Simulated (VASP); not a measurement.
Wanted: the native input for a VASP 6.6.1 run.

```
Task                   : single point
Functional             : PBEsol
Potentials or basis    : VASP PAW PBE potentials, release 64 (Cd, Te, Zn)
Cutoff                 : 400 eV
k mesh                 : 6 × 6 × 3
Occupations            : fermi-dirac, width 0.05 eV
Spin                   : no spin polarisation
Dipole correction      : no
Further INCAR settings : ALGO = Normal; EDIFF = 1e-06; NBANDS = 36
```

The structure of ZnCd2Te3 lies in POSCAR:

```
ZnCd2Te3
1.0
    3.2446380000     -3.2446380000      0.0000000000
    0.0000000000      3.2446380000     -3.2446380000
    6.2626974013      6.2626974013      6.2626974013
Cd Te Zn
2 3 1
Direct
    0.0000000000      0.0000000000      0.0059830000
    0.3333330000      0.6666670000      0.3516100000
    0.0000000000      0.0000000000      0.2643010000
    0.3333330000      0.6666670000      0.6106050000
    0.6666670000      0.3333330000      0.9195550000
    0.6666670000      0.3333330000      0.6770690000
```

One way to write it, as run:

INCAR

```
SYSTEM = ZnCd2Te3
PREC = Accurate
ENCUT = 400
EDIFF = 1E-6
ISMEAR = -1
SIGMA = 0.05
LREAL = .FALSE.
LASPH = .TRUE.
NELM = 120
ALGO = Normal
ISIF = 2
LWAVE = .FALSE.
LCHARG = .TRUE.
GGA = PS
LELF = .TRUE.
LVHAR = .TRUE.
NBANDS = 36
GGA_COMPAT = .FALSE.
```

KPOINTS

```
Automatic mesh
0
G
  6 6 3
  0 0 0
```

Potentials or basis: VASP PAW PBE potentials, release 64 (Cd, Te, Zn).

The run is started by

```sh
$ cat potpaw_PBE.64/Cd/POTCAR potpaw_PBE.64/Te/POTCAR potpaw_PBE.64/Zn/POTCAR > POTCAR
$ mpirun -np 1 vasp_std > vasp.out
```

It gave:

```yaml
Pressure: -1.2 GPa
Largest_force: 0.015 eV/Å
Band_gap_on_the_k_mesh: 0.62 eV
```

Caveat: semilocal functionals underestimate gaps, and a narrow one can read as zero; the PAW data sets were made with another functional, which shifts forces and pressure a little; spin-orbit coupling is left out, which moves the levels of the heavy elements.

It took 110 s on 1 thread of Intel(R) Xeon(R) Processor (Emerald Rapids) (shared host), peak memory 0.28 GiB.
